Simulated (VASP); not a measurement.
# Si3As2 (Pm-3m) in VASP: relaxation of cell and atoms with PBE

Aim: the relaxation of cell and atoms of Si3As2 with PBE.

Program: VASP 6.6.1. These are calculated values, not measurements. Logs are shortened: lines on timing, memory, paths and dates and some standing lists are left out, and cuts for length are marked.

**1. The cell of the first run**

It takes space group Pm-3m (No. 221, cubic). Conventional cell: a = 4.800 Å, b = 4.800 Å, c = 4.800 Å, α = 90.00°, β = 90.00°, γ = 90.00°. Si (site symmetry 4/mmm) has 2 As at 2.40 Å within 3.2 Å. As (site symmetry m-3m) has 12 Si at 3.39 Å and 8 As at 4.16 Å within 4.5 Å. As (site symmetry m-3m) has 6 Si at 2.40 Å within 3.2 Å.

The cell was generated, and may not be a known phase.

**2. Relaxation of cell and atoms, PBE**

Contents of INCAR:

```
ALGO = Normal ; EDIFF = 1E-7
EDIFFG = -0.08 ; ENCUT = 500
GGA = PE ; GGA_COMPAT = False
IBRION = 2 ; ISIF = 3
ISMEAR = 0 ; LASPH = True
LCHARG = False ; LREAL = False
LWAVE = False ; NELM = 120
NELMIN = 4 ; NSW = 36
PREC = Accurate ; SIGMA = 0.2
```

Contents of KPOINTS:

```
k-points
0
Gamma
  4 4 4
```

Contents of POSCAR:

```
Si3As2
1.0
    4.8004811600      0.0000000000      0.0000000000
    0.0000000000      4.8004811600      0.0000000000
    0.0000000000      0.0000000000      4.8004811600
Si As
3 2
Direct
    0.5000000000      0.0000000000      0.0000000000
    0.0000000000      0.5000000000      0.0000000000
    0.0000000000      0.0000000000      0.5000000000
    0.5000000000      0.5000000000      0.5000000000
    0.0000000000      0.0000000000      0.0000000000
```

Potentials or basis: VASP PAW PBE potentials, release 64 (Si, As).

The run is started by

```
$ cat potpaw_PBE.64/Si/POTCAR potpaw_PBE.64/As/POTCAR > POTCAR
$ mpirun -np 1 vasp_std > vasp.out
```

OUTCAR:

```text
EDIFF = 1E-7
   EDIFFG = -0.08
   ENCUT = 500
   GGA = PE
   IBRION = 2
   ISIF = 3
   ISMEAR = 0
   LASPH = True
   LREAL = False
   NELM = 120
   NELMIN = 4
   NSW = 36
   PREC = Accurate

 ion  position               nearest neighbor table
   1  0.500  0.000  0.000-   5 2.40   5 2.40
   2  0.000  0.500  0.000-   5 2.40   5 2.40
   3  0.000  0.000  0.500-   5 2.40   5 2.40
   4  0.500  0.500  0.500-
   5  0.000  0.000  0.000-   1 2.40   2 2.40   3 2.40   3 2.40   2 2.40   1 2.40

  LATTYP: Found a simple cubic cell.
 ALAT       =     4.8004811600

  Lattice vectors:

 A1 = (   4.8004811600,   0.0000000000,   0.0000000000)
 A2 = (   0.0000000000,   4.8004811600,   0.0000000000)
 A3 = (   0.0000000000,   0.0000000000,   4.8004811600)

Analysis of symmetry for initial positions (statically):
=====================================================================
 Subroutine PRICEL returns:
 Original cell was already a primitive cell.

 Routine SETGRP: Setting up the symmetry group for a
 simple cubic supercell.

 Subroutine GETGRP returns: Found 48 space group operations
 (whereof 48 operations were pure point group operations)
 out of a pool of 48 trial point group operations.

The static configuration has the point symmetry O_h .

Analysis of symmetry for dynamics (positions and initial velocities):
=====================================================================
 Subroutine PRICEL returns:
 Original cell was already a primitive cell.

 Routine SETGRP: Setting up the symmetry group for a
 simple cubic supercell.

 Subroutine GETGRP returns: Found 48 space group operations
 (whereof 48 operations were pure point group operations)
 out of a pool of 48 trial point group operations.

The dynamic configuration has the point symmetry O_h .

 Subroutine INISYM returns: Found 48 space group operations
 (whereof 48 operations are pure point group operations),
 and found     1 'primitive' translations

----------------------------------------------------------------------------------------

                                     Primitive cell

  volume of cell :     110.6253

  direct lattice vectors                    reciprocal lattice vectors
     4.800481160  0.000000000  0.000000000     0.208312452  0.000000000  0.000000000
     0.000000000  4.800481160  0.000000000     0.000000000  0.208312452  0.000000000
     0.000000000  0.000000000  4.800481160     0.000000000  0.000000000  0.208312452

  length of vectors
     4.800481160  4.800481160  4.800481160     0.208312452  0.208312452  0.208312452

  position of ions in fractional coordinates (direct lattice)
     0.500000000  0.000000000  0.000000000
     0.000000000  0.500000000  0.000000000
     0.000000000  0.000000000  0.500000000
     0.500000000  0.500000000  0.500000000
     0.000000000  0.000000000  0.000000000

  ion indices of the primitive-cell ions
   primitive index   ion index
                 1           1
                 2           2
                 3           3
                 4           4
                 5           5

----------------------------------------------------------------------------------------

 KPOINTS: k-points

Automatic generation of k-mesh.
 Grid dimensions read from file:
 generate k-points for:    4    4    4

 Generating k-lattice:

  Cartesian coordinates                     Fractional coordinates (reciprocal lattice)
     0.052078113  0.000000000  0.000000000     0.250000000  0.000000000  0.000000000
     0.000000000  0.052078113  0.000000000     0.000000000  0.250000000  0.000000000
     0.000000000  0.000000000  0.052078113     0.000000000  0.000000000  0.250000000

  Length of vectors
[... 62 lines left out ...]
  Fermi-wavevector in a.u.,A,eV,Ry     =   0.955574  1.805773 12.423772  0.913122
  Thomas-Fermi vector in A             =   2.084424
   LORBIT       =      0    0 simple, 1 ext, 2 COOP (PROOUT), +10 PAW based schemes
   GGA     = PE    functional components
   LHFCALC =     F    Hartree Fock is set to
   AEXX    =    0.0000 exact exchange contribution
   IVDW    =     0    specifies the selected vdW correction
   LEPSILON=     F    determine dielectric tensor
   LRPA    =     F    only Hartree local field effects (RPA)
 conjugate gradient relaxation of ions
 non-spin polarized calculation
 Gauss-broadening in eV      SIGMA  =   0.20
  energy-cutoff  :      500.00
  volume of cell :      110.63
 maximum number of plane-waves:      2832
 NGX is ok and might be reduce to    36

--------------------------------------- Ionic step        1  -------------------------------------------

 number of electron      22.0000005 magnetization

 Free energy of the ion-electron system (eV)
  ---------------------------------------------------
  ext. energy  EPLUGINS =         0.00000000
  ---------------------------------------------------
  free energy    TOTEN  =       -20.55585942 eV

  energy without entropy =      -20.50669503  energy(sigma->0) =      -20.53127723

------------------------ aborting loop because EDIFF is reached ----------------------------------------

  FORCE on cell =-STRESS in cart. coord.  units (eV):
  Direction    XX          YY          ZZ          XY          YZ          ZX
  --------------------------------------------------------------------------------------
  -------------------------------------------------------------------------------------
  Total       -1.2691271     -1.2691271     -1.2691271      0.0000000      0.0000000     -0.0000000
  in kB      -18.3806721    -18.3806721    -18.3806721      0.0000000      0.0000000     -0.0000000
  external PRESSURE =     -18.3806721 kB  Pullay stress =       0.0000000 kB

 VOLUME and BASIS-vectors are now :
 -----------------------------------------------------------------------------
  energy-cutoff  :      500.00
  volume of cell :      110.63
      direct lattice vectors                 reciprocal lattice vectors
     4.800481160  0.000000000  0.000000000     0.208312452  0.000000000  0.000000000
     0.000000000  4.800481160  0.000000000     0.000000000  0.208312452  0.000000000
     0.000000000  0.000000000  4.800481160     0.000000000  0.000000000  0.208312452

 POSITION                                       TOTAL-FORCE (eV/Angst)
 -----------------------------------------------------------------------------------
      2.40024      0.00000      0.00000         0.000000      0.000000      0.000000
      0.00000      2.40024      0.00000         0.000000      0.000000      0.000000
      0.00000      0.00000      2.40024         0.000000      0.000000      0.000000
      2.40024      2.40024      2.40024         0.000000      0.000000      0.000000
      0.00000      0.00000      0.00000         0.000000      0.000000      0.000000
 -----------------------------------------------------------------------------------
    total drift:                                0.000000      0.000000     -0.000000

  FREE ENERGIE OF THE ION-ELECTRON SYSTEM (eV)
  ---------------------------------------------------
  free  energy   TOTEN  =       -20.5558594237 eV

  energy  without entropy=      -20.5066950268  energy(sigma->0) =      -20.53127723

--------------------------------------- Ionic step        2  -------------------------------------------

 number of electron      21.9999997 magnetization

 Free energy of the ion-electron system (eV)
  ---------------------------------------------------
  ext. energy  EPLUGINS =         0.00000000
  ---------------------------------------------------
  free energy    TOTEN  =       -20.57624784 eV

  energy without entropy =      -20.52720815  energy(sigma->0) =      -20.55172800

 E-fermi :   5.5494     XC(G=0):  -9.7513

 val. band max:        5.5375094555   @ k =   0.5000   0.2500   0.0000
 cond. band min:       5.6942911495   @ k =   0.5000   0.0000   0.0000
 fundamental gap:      0.1567816940
 Fermi energy:         5.5493607408

 k-point     1 :       0.0000    0.0000    0.0000
  band No.  band energies     occupation
      1      -8.9973      2.00000
      2      -4.6299      2.00000
      3      -0.8639      2.00000
      4      -0.8639      2.00000
      5      -0.8639      2.00000
      6      -0.5072      2.00000
      7      -0.5072      2.00000
      8       1.9364      2.00000
      9       4.2042      2.00000
     10       4.2042      2.00000
     11       4.2042      2.00000
     12       6.8004      0.00000
     13       6.8004      0.00000
     14       6.8004      0.00000
[... 149 lines left out ...]
      2      -4.4355      2.00000
      3      -3.3798      2.00000
      4      -3.3798      2.00000
      5      -3.3798      2.00000
      6       1.0694      2.00000
      7       1.0694      2.00000
      8       1.0694      2.00000
      9       6.9748      0.00000
     10       6.9748      0.00000
     11       7.2479      0.00000
     12       7.2479      0.00000
     13       7.2479      0.00000
     14       8.1999      0.00000
     15       8.1999      0.00000

------------------------ aborting loop because EDIFF is reached ----------------------------------------

  FORCE on cell =-STRESS in cart. coord.  units (eV):
  Direction    XX          YY          ZZ          XY          YZ          ZX
  --------------------------------------------------------------------------------------
  -------------------------------------------------------------------------------------
  Total        0.1867000      0.1867000      0.1867000     -0.0000000      0.0000000      0.0000000
  in kB        2.8057773      2.8057773      2.8057773     -0.0000000      0.0000000      0.0000000
  external PRESSURE =       2.8057773 kB  Pullay stress =       0.0000000 kB

 VOLUME and BASIS-vectors are now :
 -----------------------------------------------------------------------------
  energy-cutoff  :      500.00
  volume of cell :      106.61
      direct lattice vectors                 reciprocal lattice vectors
     4.741698251  0.000000000 -0.000000000     0.210894905 -0.000000000 -0.000000000
     0.000000000  4.741698251 -0.000000000    -0.000000000  0.210894905 -0.000000000
     0.000000000  0.000000000  4.741698251     0.000000000  0.000000000  0.210894905

 POSITION                                       TOTAL-FORCE (eV/Angst)
 -----------------------------------------------------------------------------------
      2.37085      0.00000     -0.00000        -0.000000      0.000000     -0.000000
      0.00000      2.37085     -0.00000         0.000000      0.000000      0.000000
      0.00000      0.00000      2.37085        -0.000000     -0.000000      0.000000
      2.37085      2.37085      2.37085        -0.000000      0.000000      0.000000
      0.00000      0.00000      0.00000        -0.000000      0.000000      0.000000
 -----------------------------------------------------------------------------------
    total drift:                               -0.000000      0.000000     -0.000000

  FREE ENERGIE OF THE ION-ELECTRON SYSTEM (eV)
  ---------------------------------------------------
  free  energy   TOTEN  =       -20.5762478440 eV

  energy  without entropy=      -20.5272081516  energy(sigma->0) =      -20.55172800

 reached required accuracy - stopping structural energy minimisation
```

Run time: 33 s. Hardware: 1 thread of Intel Xeon (Emerald Rapids), shared host; peak memory 0.21 GiB.

What came out:

* Free energy: -20.5762 eV
* Relaxed volume: 21.32 Å³/atom
* Relaxed cell: a = 4.742 Å, b = 4.742 Å, c = 4.742 Å, α = 90.00°, β = 90.00°, γ = 90.00°
* Space group after relaxing (to 0.1 Å): Pm-3m (No. 221)
* Energy gained by relaxing: 4.1 meV/atom
* Ionic steps: 2
* Pressure after relaxing: 0.3 GPa
* Band gap on the k mesh: zero (bands 11 and 12 overlap by 2.48 eV)

Step by step:
| step | energy change (eV) | largest force (eV/Å) | pressure (GPa) | volume (Å³) |
| --- | --- | --- | --- | --- |
| 1 | 0.0000 | 0.0000 | -1.84 | 110.63 |
| 2 | -0.0204 | 0.0000 | 0.28 | 106.61 |

Final structure:
```
CELL_PARAMETERS angstrom
4.74170 0.00000 0.00000
0.00000 4.74170 0.00000
0.00000 0.00000 4.74170
ATOMIC_POSITIONS crystal
Si 0.50000 0.00000 0.00000
Si 0.00000 0.50000 0.00000
Si 0.00000 0.00000 0.50000
As 0.50000 0.50000 0.50000
As 0.00000 0.00000 0.00000
```

The gap in the log of VASP goes by the Fermi energy; the results here count the filled bands.